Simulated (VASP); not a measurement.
Wanted: the native input for a VASP 6.6.1 run.

- Task: single point
- Functional: LDA
- Potentials or basis: VASP PAW LDA potentials, release 64 (Na_pv, Cl)
- Cutoff: 500 eV
- k mesh: 2 × 2 × 2
- Occupations: gaussian, width 0.01 eV
- Spin: no spin polarisation
- Dipole correction: no
- Further INCAR settings: ALGO = Normal; EDIFF = 1e-06; NBANDS = 14

The structure of NaCl lies in POSCAR:

```
NaCl
1.0
    3.4595458397      0.0000000000      0.0000000000
    0.0000000000      3.4595458397      0.0000000000
    0.0000000000      0.0000000000      3.4595458397
Na Cl
1 1
Direct
    0.0000000000      0.0000000000      0.0000000000
    0.5000000000      0.5000000000      0.5000000000
```

One way to write it, as run:

INCAR

```
PREC = Accurate
ENCUT = 500
EDIFF = 1E-6
ISMEAR = 0
SIGMA = 0.01
LREAL = False
LASPH = True
NELM = 120
ALGO = Normal
ISIF = 2
LWAVE = False
LCHARG = False
NBANDS = 14
GGA_COMPAT = False
```

KPOINTS

```
regular mesh
0
Gamma
  2 2 2
```

Potentials or basis: VASP PAW LDA potentials, release 64 (Na_pv, Cl).

Launch:

```bash
$ cat potpaw_LDA.64/Na_pv/POTCAR potpaw_LDA.64/Cl/POTCAR > POTCAR
$ mpirun -np 1 vasp_std > vasp.out
```

Results of the run:

| Quantity | Value |
| --- | --- |
| Pressure | 2.1 GPa |
| Band gap on the k mesh | 3.48 eV (least direct gap 4.04 eV) |

Caveat: the k points lie up to 0.91 Å⁻¹ apart.

Run time: 1.3 s on 1 thread of Intel(R) Xeon(R) 6975P-C (Granite Rapids), with other jobs on the host, peak memory 0.12 GiB.
